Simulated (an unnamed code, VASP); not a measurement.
Rh: VASP beside the unnamed code

```
Rh
1.0
     1.92847   -1.92653    0.00000
     1.92847    1.92653    0.00000
     0.00000    0.00000    7.56513
Rh
4
Cartesian
  1.9285 -0.9633 0.9454
  1.9285 -0.9632 4.7280
  1.9285 0.9633 6.6197
  1.9285 0.9632 2.8372
```

Alike in both runs: functional PBE; k mesh 6 × 6 × 4; occupations gaussian, width 0.1 eV; no spin polarisation.

The unnamed code relaxed the structure, and its values are those at the end. VASP's run is a single point on that final structure, the one shown.

```csv
,VASP,unnamed code
version,VASP 6.6.1,unnamed code
potentials or method,"VASP PAW PBE potentials, release 64 (Rh_pv)","scalar-relativistic, plane waves, PAW"
plane-wave cutoff (eV),520,420
valence electrons in the cell,60,68
```

|  | VASP | unnamed code | unnamed code less VASP |
| --- | --- | --- | --- |
| gap on the k mesh at the Fermi level (eV) | none | none | - |
| pressure (GPa) | 0.1 | 0.1 | -0.03 |

A gap of «none» marks a metal or a gap that the smearing closes. VASP's potentials hold 60 valence electrons a cell and the unnamed code's 68, so a difference there can come from the potentials and not from the codes.

The k mesh is coarse, so the values compare programs but aren't converged.
